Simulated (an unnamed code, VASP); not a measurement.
**One calculation of BeS, two programs**

Contents of INCAR:

```
PREC = Accurate
ENCUT = 600
EDIFF = 1E-6
ISMEAR = 0
SIGMA = 0.1
LREAL = F
LASPH = T
NELM = 60
ALGO = Normal
ISIF = 3
LWAVE = F
LCHARG = F
GGA = PE
IBRION = 2
NSW = 80
EDIFFG = -0.025
```

The input KPOINTS:

```
Automatic mesh
0
Gamma
  6 6 6
```

File POSCAR:

```
BeS
1.0
   -0.0067417008      2.4206358416      2.4508588667
    2.3865165416      2.4075814950      0.0063126458
   -2.4385996097      4.8609334122     -2.4637788948
Be S
2 2
Direct
    0.1239286566      0.1094056388      0.6270148235
    0.6239890482      0.6276682190      0.1374375917
    0.0124324178     -0.0043442962     -0.0018659304
    0.4896498774      0.5172704385      0.4874135152
```

Input for the unnamed code:

```yaml
crystal:
  lattice:
    - [-0.0067417008, 2.4206358416, 2.4508588667]
    - [2.3865165416, 2.407581495, 0.0063126458]
    - [-2.4385996097, 4.8609334122, -2.4637788948]
  atoms:
    - { symbol: Be, position: [0.1239286566, 0.1094056388, 0.6270148235] }
    - { symbol: Be, position: [0.6239890482, 0.627668219, 0.1374375917] }
    - { symbol: S, position: [0.0124324178, -0.0043442962, -0.0018659304] }
    - { symbol: S, position: [0.4896498774, 0.5172704385, 0.4874135152] }
basis:
  ecutwfc: 420
kpoints:
  mp_grid: { grid: [6, 6, 6] }
hamiltonian:
  xc: pbe
scf:
  occupations: { method: gaussian, width: 0.1 }
  lower_state_search: "off"
output:
  forces: true
  stress: true
  eigenvalues: true
relax:
  adjacent_minimum: "off"
  f_tol: 0.025
  max_steps: 60
  cell: { stress_tol: 0.25 }
```

Change from the starting cell: cell x2, atoms moved at random (sigma 0.05 Å) and cell strained at random (1.5 %), then relaxed without symmetry.

Alike in both runs: task relaxation of cell and atoms; functional PBE; k mesh 6 × 6 × 6; occupations gaussian, width 0.1 eV; no spin polarisation.

|  | VASP | unnamed code |
| --- | --- | --- |
| version | VASP 6.6.1 | unnamed code |
| potentials or method | VASP PAW PBE potentials, release 64 (Be, S), cutoff 600 eV | scalar-relativistic, plane waves, PAW |
| valence electrons in the cell | 16 | 16 |

VASP gave:

```
gap on the k mesh at the Fermi level, each at its own relaxed structure (eV) : 3.14
relaxed volume (Å³/atom)                                                     : 14.50
relaxed cell length with the largest relative difference (Å)                 : 5.972
```

Problem. Estimate the unnamed code's values.

Solution. gap on the k mesh at the Fermi level, each at its own relaxed structure (eV): 3.14; relaxed volume (Å³/atom): 14.49; relaxed cell length with the largest relative difference (Å): 5.966.

Cost of the runs:

- unnamed code: 39 s of wall time on 1 thread of an Arm Neoverse V1, started by `dft run input.yaml --threads 1 --pin off --max-ram 2560MiB --backend cpu --events-out ev --progress --plain --runs-dir out`.

Each run was timed once on a shared host, so it is rough. The unnamed code's time covers its whole relaxation, of 4 steps. The unnamed code was a development build. These times show the scale of the cost.
